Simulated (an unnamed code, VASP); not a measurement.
Al2Cu: VASP beside the unnamed code

```
Al Cu
1.0
     5.44805    0.00000    0.00000
    -2.72403    4.71815    0.00000
     0.00000    0.00000    4.04301
Al Cu
4 2
Direct
  0.50000 0.00000 0.50000
  0.00000 0.50000 0.50000
  0.50000 0.50000 0.50000
  0.00000 0.00000 0.50000
  0.33333 0.66667 0.00025
  0.66667 0.33333 0.99975
```

Alike in both runs: functional PBE; k mesh 6 × 6 × 4; occupations gaussian, width 0.1 eV; no spin polarisation.

The unnamed code relaxed the structure, and its values are those at the end. VASP's run is a single point on that final structure, the one shown.

|  | VASP | unnamed code |
| --- | --- | --- |
| version | VASP 6.6.1 | unnamed code |
| potentials or method | VASP PAW PBE potentials, release 64 (Al, Cu) | scalar-relativistic, plane waves, PAW |
| plane-wave cutoff (eV) | 520 | 420 |
| valence electrons in the cell | 34 | 50 |

|  | VASP | unnamed code | unnamed code less VASP |
| --- | --- | --- | --- |
| gap on the k mesh at the Fermi level (eV) | none | none | - |
| pressure (GPa) | 0.4 | 0.2 | -0.15 |

A gap of «none» marks a metal or a gap that the smearing closes. The functional is the same, so the differences come from potentials, cutoffs and numerics. VASP's potentials hold 34 valence electrons a cell and the unnamed code's 50, so a difference there can come from the potentials and not from the codes.

The k mesh is coarse, so the values compare programs but aren't converged.

Run times:

|  | VASP | unnamed code |
| --- | --- | --- |
| wall time | not given | 56 s |
| run on | 1 core | 1 thread |
| processor | Intel Xeon Platinum 8259CL (Skylake/Cascade Lake) | Intel Xeon Platinum 8488C (Sapphire Rapids) |
| launch command | `mpirun -np 1 vasp_std > vasp.out` | `dft run input.yaml --threads 1 --pin off --max-ram 2560MiB --backend cpu --events-out ev --progress --plain --runs-dir out` |

Each run was timed once on a host shared with other jobs, which can slow it. The unnamed code's time covers its whole relaxation, of 15 steps. The unnamed code was a development build. These times show the scale of the cost.
